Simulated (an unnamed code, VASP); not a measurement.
# One calculation of Cr, two programs

```
Cr
1.0
     2.66363    0.00000    0.00000
    -1.33182    2.30677    0.00000
     0.00000    0.00000    4.29587
Cr
2
Direct
  0.33333 0.66667 0.25000
  0.66667 0.33333 0.75000
```

Alike in both runs: task single point; functional PBE; k mesh 18 × 18 × 10; occupations gaussian, width 0.1 eV; collinear spin.

```csv
,VASP,unnamed code
version,VASP 6.6.1,unnamed code
potentials or method,"VASP PAW PBE potentials, release 64 (Cr_pv)","scalar-relativistic, plane waves, PAW"
plane-wave cutoff (eV),520,420
valence electrons in the cell,24,28
```

The unnamed code gave:

- gap on the k mesh at the Fermi level (eV): none
- pressure (GPa): -18.5
- traceless stress, the component that is largest in VASP (GPa): 5.55
- net moment per atom (μB): 0.59
- size of the moment on the site where the two differ most (μB): 0.54

Task: What did VASP give for the same quantities?

Result: gap on the k mesh at the Fermi level (eV): none; pressure (GPa): -18.7; traceless stress, the component that is largest in VASP (GPa): 5.25; net moment per atom (μB): 0.62; size of the moment on the site where the two differ most (μB): 0.58.

Site moments also hang on the region over which each program counts them. A gap of «none» marks a metal or a gap that the smearing closes. VASP's potentials hold 24 valence electrons a cell and the unnamed code's 28, so a difference there can come from the potentials and not from the codes.
